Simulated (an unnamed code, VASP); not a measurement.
**One calculation of GaN, two programs**

Contents of POSCAR:

```
GaN
1.0
    2.6141298017      0.0000000000      0.0000000000
    0.0000000000      2.6141298017      0.0000000000
    0.0000000000      0.0000000000      3.4263772758
Ga N
1 1
Direct
    0.5000000000      0.5000000000      0.5000000000
    0.0000000000      0.0000000000      0.0000000000
```

File INCAR.step1:

```
  ALGO = Normal
  EDIFF = 1E-4
  ENCUT = 600
  GGA = PE
  ISMEAR = 0
  ISPIN = 2
  LASPH = T
  LCHARG = F
  LREAL = F
  LWAVE = T
  MAGMOM = 0 0.63
  NELM = 150
  PREC = Accurate
  SIGMA = 0.1
```

INCAR.step2

```
  ALGO = Normal
  EDIFF = 1E-6
  EDIFFG = -0.04
  ENCUT = 600
  IBRION = 2
  ISIF = 3
  ISMEAR = 0
  ISPIN = 2
  ISTART = 1
  LASPH = T
  LCHARG = F
  LMIXTAU = T
  LORBIT = 11
  LREAL = F
  LWAVE = F
  MAGMOM = 0 0.63
  METAGGA = R2SCAN
  NELM = 150
  NSW = 90
  PREC = Accurate
  SIGMA = 0.1
```

KPOINTS

```
k-points
0
Gamma
  6 6 6
```

Input for the unnamed code:

```yaml
crystal:
  lattice:
    - [2.6141298017, 0.0, 0.0]
    - [0.0, 2.6141298017, 0.0]
    - [0.0, 0.0, 3.4263772758]
  atoms:
    - { symbol: Ga, position: [0.5, 0.5, 0.5] }
    - { symbol: "N", position: [0.0, 0.0, 0.0], spin: 0.63 }
basis:
  ecutwfc: 500
kpoints:
  mp_grid: { grid: [6, 6, 6] }
hamiltonian:
  xc: r2scan
scf:
  occupations: { method: gaussian, width: 0.1 }
  lower_state_search: "off"
output:
  forces: true
  stress: true
  eigenvalues: true
  populations: true
magnetization:
  spin_polarized: true
relax:
  adjacent_minimum: "off"
  f_tol: 0.04
  max_steps: 70
  cell: { stress_tol: 0.4 }
```

Alike in both runs: task relaxation of cell and atoms; functional r2SCAN; k mesh 6 × 6 × 6; occupations gaussian, width 0.1 eV; collinear spin.

```csv
,VASP,unnamed code
version,VASP 6.6.1,unnamed code
potentials or method,"VASP PAW PBE potentials, release 64 (Ga_d, N), cutoff 600 eV","scalar-relativistic, plane waves, PAW"
valence electrons in the cell,18,18
```

```tsv
	VASP	unnamed code	unnamed code less VASP
gap on the k mesh at the Fermi level, each at its own relaxed structure (eV)	none	none	-
net moment per atom (μB)	0.00	0.00	0.000
relaxed volume (Å³/atom)	9.84	9.83	-0.005
relaxed cell length with the largest relative difference (Å)	2.700	2.755	+0.0549
```

VASP's potentials were made for PBE, not for r2SCAN. A gap of «none» marks a metal or a gap that the smearing closes. The unnamed code's warnings: seeded moment not kept.

The k mesh is coarse, so the values compare programs but aren't converged. Noted on VASP's run: the volume moved by over 15 %.

Run times:

- unnamed code: 73 s of wall time on 1 thread of an Arm Neoverse V2, started by `dft run input.yaml --threads 1 --pin off --max-ram 3072MiB --backend cpu --events-out ev --progress --plain --runs-dir out`.

Each time is that of a single run on a host shared with other jobs, which can slow it. The unnamed code's time covers its whole relaxation, of 8 steps. The unnamed code was a development build.
